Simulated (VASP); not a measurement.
# SnO (P6_3mc) in VASP: single point with PBE

Aim: the single point of SnO with PBE.

Everything below comes from runs of VASP 6.6.1. Logs are shortened: lines on timing, memory, paths and dates and some standing lists are left out, and cuts for length are marked.

## (1) The cell of the first run

It takes space group P6_3mc (No. 186, hexagonal). Conventional cell: a = 4.154 Å, b = 4.154 Å, c = 5.522 Å, α = 90.00°, β = 90.00°, γ = 120.00°. Within 2.9 Å of Sn (site symmetry 3m) lie 4 O at 2.21 to 2.46 Å. Within 2.9 Å of O (site symmetry 3m) lie 4 Sn at 2.21 to 2.46 Å.

## (2) Single point, PBE

The input, INCAR:

```
SYSTEM = SnO
  PREC = Accurate
  ENCUT = 600
  EDIFF = 1E-6
  ISMEAR = -1
  SIGMA = 0.1
  LREAL = .False.
  LASPH = .True.
  NELM = 120
  ALGO = Normal
  ISIF = 2
  LWAVE = .False.
  LCHARG = .False.
  GGA = PE
  NBANDS = 28
  GGA_COMPAT = .False.
```

The input, KPOINTS:

```
regular mesh
0
Gamma
  11 11 6
  0 0 0
```

The input, POSCAR:

```
SnO
1.0
    2.0770475118      3.5975518203      0.0000000000
   -2.0770475118      3.5975518203      0.0000000000
    0.0000000000      0.0000000000      5.5224278691
Sn O
2 2
Direct
    0.3333333333      0.3333333333     -0.0108695924
    0.6666666667      0.6666666667      0.4891304076
    0.3333333333      0.3333333333      0.3887695924
    0.6666666667      0.6666666667      0.8887695924
```

Potentials or basis: VASP PAW PBE potentials, release 64 (Sn_d, O).

Run with:

```sh
cat potpaw_PBE.64/Sn_d/POTCAR potpaw_PBE.64/O/POTCAR > POTCAR
mpirun -np 1 vasp_std > vasp.out
```

OUTCAR:

```text
SYSTEM = SnO
   PREC = Accurate
   ENCUT = 600
   EDIFF = 1E-6
   ISMEAR = -1
   LREAL = .False.
   LASPH = .True.
   NELM = 120
   ISIF = 2
   GGA = PE

 ion  position               nearest neighbor table
   1  0.333  0.333  0.989-   3 2.21   4 2.46   4 2.46   4 2.46   2 3.66   2 3.66   2 3.66   2 3.66
                             2 3.66   2 3.66
   2  0.667  0.667  0.489-   4 2.21   3 2.46   3 2.46   3 2.46   1 3.66   1 3.66   1 3.66   1 3.66
                             1 3.66   1 3.66
   3  0.333  0.333  0.389-   1 2.21   2 2.46   2 2.46   2 2.46
   4  0.667  0.667  0.889-   2 2.21   1 2.46   1 2.46   1 2.46

  LATTYP: Found a hexagonal cell.
 ALAT       =     4.1540950237
 C/A-ratio  =     1.3293937278

  Lattice vectors:

 A1 = (   2.0770475118,  -3.5975518203,   0.0000000000)
 A2 = (   2.0770475118,   3.5975518203,   0.0000000000)
 A3 = (   0.0000000000,   0.0000000000,   5.5224278691)

Analysis of symmetry for initial positions (statically):
=====================================================================
 Subroutine PRICEL returns:
 Original cell was already a primitive cell.

 Routine SETGRP: Setting up the symmetry group for a
 hexagonal supercell.

 Subroutine GETGRP returns: Found 12 space group operations
 (whereof  6 operations were pure point group operations)
 out of a pool of 24 trial point group operations.

The static configuration has the point symmetry C_3v.
 The point group associated with its full space group is C_6v.

Analysis of symmetry for dynamics (positions and initial velocities):
=====================================================================
 Subroutine PRICEL returns:
 Original cell was already a primitive cell.

 Routine SETGRP: Setting up the symmetry group for a
 hexagonal supercell.

 Subroutine GETGRP returns: Found 12 space group operations
 (whereof  6 operations were pure point group operations)
 out of a pool of 24 trial point group operations.

The dynamic configuration has the point symmetry C_3v.
 The point group associated with its full space group is C_6v.

 Subroutine INISYM returns: Found 12 space group operations
 (whereof  6 operations are pure point group operations),
 and found     1 'primitive' translations

----------------------------------------------------------------------------------------

                                     Primitive cell

[... 92 lines left out ...]
   ENCUT  =  600.0 eV  44.10 Ry    6.64 a.u.   8.30  8.30 11.03*2*pi/ulx,y,z
   NELM   =    120;   NELMIN=  2; NELMDL= -5     # of ELM steps
   EDIFF  = 0.1E-05   stopping-criterion for ELM
   LREAL  =      F    real-space projection
   EDIFFG = 0.1E-04   stopping-criterion for IOM
   NSW    =      0    number of steps for IOM
   IBRION =     -1    ionic relax: 0-MD 1-quasi-New 2-CG
   NFREE  =      0    steps in history (QN), initial steepest desc. (CG)
   ISIF   =      2    stress and relaxation
   ISYM   =      2    0-nonsym 1-usesym 2-fastsym
   POTIM  = 0.5000    time-step for ionic-motion
   TEBEG  =    0.0;   TEEND  =   0.0 temperature during run
   PSTRESS=    0.0 pullay stress
   NELECT =      40.0000    total number of electrons
   NUPDOWN=      -1.0000    fix difference up-down
   EMIN   =  10.00;   EMAX   =-10.00  energy-range for DOS
   EFERMI =   0.00;   METHOD = LEGACY
   ISMEAR =    -1;   SIGMA  =   0.10  broadening in eV -4-tet -1-fermi 0-gaus
   EFERMI_NEDOS =   21; number of points for ismear=-14 and -15
   IALGO  =     38    algorithm
   IMIX   =      4    mixing-type and parameters
     AMIX     =   0.40;   BMIX     =  1.00
     AMIX_MAG =   1.60;   BMIX_MAG =  1.00
  volume/ion in A,a.u.               =      20.63       139.24
  Fermi-wavevector in a.u.,A,eV,Ry     =   1.285949  2.430091 22.499466  1.653664
  Thomas-Fermi vector in A             =   2.418052
   LORBIT       =      0    0 simple, 1 ext, 2 COOP (PROOUT), +10 PAW based schemes
   GGA     = PE    functional components
   LHFCALC =     F    Hartree Fock is set to
   AEXX    =    0.0000 exact exchange contribution
   IVDW    =     0    specifies the selected vdW correction
   LEPSILON=     F    determine dielectric tensor
   LRPA    =     F    only Hartree local field effects (RPA)
 non-spin polarized calculation
  energy-cutoff  :      600.00
  volume of cell :       82.53
 maximum number of plane-waves:      2776
 NGX is ok and might be reduce to    36

 number of electron      39.9999990 magnetization

 Free energy of the ion-electron system (eV)
  ---------------------------------------------------
  ext. energy  EPLUGINS =         0.00000000
  ---------------------------------------------------
  free energy    TOTEN  =       -21.14078231 eV

  energy without entropy =      -21.14032348  energy(sigma->0) =      -21.14055290

 E-fermi :   5.9035     XC(G=0):  -9.4273

 val. band max:        5.2598663569   @ k =  -0.3636   0.2727   0.3333
 cond. band min:       6.5686434273   @ k =   0.4545   0.0000   0.3333
 fundamental gap:      1.3087770704
 Fermi energy:         5.9034991302

 k-point     1 :       0.0000    0.0000    0.0000
  band No.  band energies     occupation
      1     -16.1518      2.00000
      2     -15.9897      2.00000
      3     -15.9897      2.00000
      4     -15.9861      2.00000
      5     -15.9861      2.00000
      6     -15.9599      2.00000
[... 733 lines left out ...]
     27      13.5255      0.00000
     28      14.2432      0.00000

 [... further k-points ...]

------------------------ aborting loop because EDIFF is reached ----------------------------------------

  FORCE on cell =-STRESS in cart. coord.  units (eV):
  Direction    XX          YY          ZZ          XY          YZ          ZX
  --------------------------------------------------------------------------------------
  -------------------------------------------------------------------------------------
  Total       -0.0511637     -0.0511637      0.0730017      0.0000000      0.0000000     -0.0000000
  in kB       -0.9932516     -0.9932516      1.4171957      0.0000000      0.0000000     -0.0000000
  external PRESSURE =      -0.1897691 kB  Pullay stress =       0.0000000 kB

 VOLUME and BASIS-vectors are now :
 -----------------------------------------------------------------------------
  energy-cutoff  :      600.00
  volume of cell :       82.53
      direct lattice vectors                 reciprocal lattice vectors
     2.077047512  3.597551820  0.000000000     0.240726318  0.138983405  0.000000000
    -2.077047512  3.597551820  0.000000000    -0.240726318  0.138983405  0.000000000
     0.000000000  0.000000000  5.522427869     0.000000000  0.000000000  0.181079776

 POSITION                                       TOTAL-FORCE (eV/Angst)
 -----------------------------------------------------------------------------------
      0.00000      2.39837      5.46240         0.000000     -0.000000     -0.030610
      0.00000      4.79674      2.70119        -0.000000      0.000000     -0.030610
      0.00000      2.39837      2.14695        -0.000000      0.000000      0.030610
      0.00000      4.79674      4.90817         0.000000     -0.000000      0.030610
 -----------------------------------------------------------------------------------
    total drift:                               -0.000000     -0.000000     -0.000334

  FREE ENERGIE OF THE ION-ELECTRON SYSTEM (eV)
  ---------------------------------------------------
  free  energy   TOTEN  =       -21.1407823136 eV

  energy  without entropy=      -21.1403234840  energy(sigma->0) =      -21.14055290
```

OSZICAR:

```text
N       E                     dE             d eps       ncg     rms          rms(c)
DAV:   1     0.456448585182E+03    0.45645E+03   -0.21878E+04  3676   0.225E+03
DAV:   2     0.522213677275E+02   -0.40423E+03   -0.38857E+03  3676   0.574E+02
DAV:   3    -0.211241983746E+02   -0.73346E+02   -0.71292E+02  4164   0.194E+02
DAV:   4    -0.253405856139E+02   -0.42164E+01   -0.41925E+01  4028   0.496E+01
DAV:   5    -0.254437176604E+02   -0.10313E+00   -0.10311E+00  3928   0.852E+00    0.122E+01
DAV:   6    -0.216359618613E+02    0.38078E+01   -0.23223E+01  5508   0.524E+01    0.719E+00
DAV:   7    -0.211838156691E+02    0.45215E+00   -0.42687E+00  3996   0.109E+01    0.230E+00
DAV:   8    -0.211493982966E+02    0.34417E-01   -0.35413E-01  3724   0.374E+00    0.798E-01
DAV:   9    -0.211393393277E+02    0.10059E-01   -0.44379E-02  4584   0.158E+00    0.251E-01
DAV:  10    -0.211413353041E+02   -0.19960E-02   -0.15568E-02  4700   0.924E-01    0.208E-01
DAV:  11    -0.211407633529E+02    0.57195E-03   -0.52052E-03  5496   0.461E-01    0.376E-02
DAV:  12    -0.211407866560E+02   -0.23303E-04   -0.57302E-04  4344   0.162E-01    0.239E-02
DAV:  13    -0.211407825778E+02    0.40782E-05   -0.56867E-05  3840   0.481E-02    0.624E-03
DAV:  14    -0.211407828859E+02   -0.30812E-06   -0.15683E-05  4592   0.207E-02    0.656E-03
DAV:  15    -0.211407823136E+02    0.57227E-06   -0.21169E-06  2544   0.112E-02
   1 F= -.21140782E+02 E0= -.21140553E+02  d E =-.458830E-03
```

Run time: 2 min. Hardware: 1 thread of Intel Xeon 8481C, shared host; peak memory 0.33 GiB.

Results:

```
Free energy            : -21.1408 eV
Pressure               : 0.0 GPa
Largest force          : 0.031 eV/Å
Band gap on the k mesh : 1.31 eV (least direct gap 1.56 eV)
```

Forces on the atoms (eV/Å):
```
Sn   0.000  0.000 -0.031
Sn   0.000  0.000 -0.031
O    0.000  0.000  0.031
O    0.000  0.000  0.031
```

Levels at points of the mesh, in eV from the valence-band top:
```
           k point  band 16  band 17  band 18  band 19  band 20  band 21  band 22  band 23  band 24  band 25
(0.00, 0.00, 0.00)    -3.81    -3.13    -3.03    -3.03    -2.77     3.36     3.75     3.75     4.59     4.59
(0.00, 0.00, 0.50)    -3.41    -3.41    -3.41    -1.96    -1.96     3.43     3.43     3.94     3.94     3.94
```

Caveat: spin-orbit coupling is left out, which moves the levels of the heavy elements.
